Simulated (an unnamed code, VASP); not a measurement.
# One calculation of TaSi2, two programs

File INCAR:

```
PREC = Accurate
ENCUT = 520
EDIFF = 1E-6
ISMEAR = 0
SIGMA = 0.15
LREAL = Auto
LASPH = T
NELM = 80
ALGO = Normal
ISIF = 2
LWAVE = F
LCHARG = F
GGA = PS
NBANDS = 72
```

The input KPOINTS:

```
regular mesh
0
Gamma
  9 9 3
```

Contents of POSCAR:

```
TaSi2
1.0
   -4.7609902395      0.0000000000      0.0000000000
   -2.3804951198     -4.1231384946      0.0000000000
    0.0000000000      0.0000000000     13.6122860716
Ta Si
6 12
Direct
    0.5000000000      0.0000000000      0.2408171192
    0.5000000000      0.0000000000      0.7224513577
    0.0000000000      0.5000000000      0.0802723731
    0.0000000000      0.5000000000      0.5619066115
    0.5000000000      0.5000000000      0.8829961038
    0.5000000000      0.5000000000      0.4013618654
    0.1592827539      0.6814344921      0.2408171192
    0.1592827539      0.6814344921      0.7224513577
    0.3185655079      0.8407172461      0.0802723731
    0.3185655079      0.8407172461      0.5619066115
    0.1592827539      0.1592827539      0.8829961038
    0.1592827539      0.1592827539      0.4013618654
    0.8407172461      0.3185655079      0.2408171192
    0.8407172461      0.3185655079      0.7224513577
    0.6814344921      0.1592827539      0.0802723731
    0.6814344921      0.1592827539      0.5619066115
    0.8407172461      0.8407172461      0.8829961038
    0.8407172461      0.8407172461      0.4013618654
```

Input for the unnamed code:

```yaml
crystal:
  lattice:
    - [-4.7609902395, 0.0, 0.0]
    - [-2.3804951198, -4.1231384946, 0.0]
    - [0.0, 0.0, 13.6122860716]
  atoms:
    - { symbol: Ta, position: [0.5, 0.0, 0.2408171192] }
    - { symbol: Ta, position: [0.5, 0.0, 0.7224513577] }
    - { symbol: Ta, position: [0.0, 0.5, 0.0802723731] }
    - { symbol: Ta, position: [0.0, 0.5, 0.5619066115] }
    - { symbol: Ta, position: [0.5, 0.5, 0.8829961038] }
    - { symbol: Ta, position: [0.5, 0.5, 0.4013618654] }
    - { symbol: Si, position: [0.1592827539, 0.6814344921, 0.2408171192] }
    - { symbol: Si, position: [0.1592827539, 0.6814344921, 0.7224513577] }
    - { symbol: Si, position: [0.3185655079, 0.8407172461, 0.0802723731] }
    - { symbol: Si, position: [0.3185655079, 0.8407172461, 0.5619066115] }
    - { symbol: Si, position: [0.1592827539, 0.1592827539, 0.8829961038] }
    - { symbol: Si, position: [0.1592827539, 0.1592827539, 0.4013618654] }
    - { symbol: Si, position: [0.8407172461, 0.3185655079, 0.2408171192] }
    - { symbol: Si, position: [0.8407172461, 0.3185655079, 0.7224513577] }
    - { symbol: Si, position: [0.6814344921, 0.1592827539, 0.0802723731] }
    - { symbol: Si, position: [0.6814344921, 0.1592827539, 0.5619066115] }
    - { symbol: Si, position: [0.8407172461, 0.8407172461, 0.8829961038] }
    - { symbol: Si, position: [0.8407172461, 0.8407172461, 0.4013618654] }
basis:
  ecutwfc: 420
kpoints:
  mp_grid: { grid: [9, 9, 3] }
hamiltonian:
  xc: pbesol
scf:
  occupations: { method: gaussian, width: 0.15 }
output:
  forces: true
  stress: true
  eigenvalues: true
  write_density: true
  write_potential: true
  elf: true
  volumetric_format: npy
```

Alike in both runs: task single point; functional PBEsol; k mesh 9 × 9 × 3; occupations gaussian, width 0.15 eV; no spin polarisation.

|  | VASP | unnamed code |
| --- | --- | --- |
| version | VASP 6.6.1 | unnamed code |
| potentials or method | VASP PAW PBE potentials, release 64 (Ta_pv, Si) | scalar-relativistic, plane waves, PAW |
| plane-wave cutoff (eV) | 520 | 420 |
| valence electrons in the cell | 114 | 126 |

|  | VASP | unnamed code | unnamed code less VASP |
| --- | --- | --- | --- |
| gap on the k mesh at the Fermi level (eV) | none | none | - |
| pressure (GPa) | -4.1 | -4.4 | -0.27 |
| traceless stress, the component that is largest in VASP (GPa) | -4.24 | -4.28 | -0.047 |
| rms of the force components (eV/Å) | 0.516 | 0.513 | -0.0035 |

VASP's potentials were made for PBE, not for PBEsol. Atom by atom the forces differ by 0.004 eV/Å (rms over components). A gap of «none» marks a metal or a gap that the smearing closes. VASP's potentials hold 114 valence electrons a cell and the unnamed code's 126, so a difference there can come from the potentials and not from the codes.

Spin-orbit coupling is off throughout.

Run times:

|  | unnamed code | VASP |
| --- | --- | --- |
| wall time | 47 s | not given |
| run on | 2 threads | 1 core |
| processor | Intel Xeon Platinum 8559C (Emerald Rapids) | Intel Xeon 8259CL |
| launch command | `dft run input.yaml --threads 2 --pin off --max-ram 5120MiB --backend cpu --events-out ev --progress --plain --runs-dir out` | `mpirun -np 1 vasp_std > vasp.out` |

Each run was timed once on a host shared with other jobs, which can slow it. A run may also have computed things that aren't shown. The unnamed code was a development build.
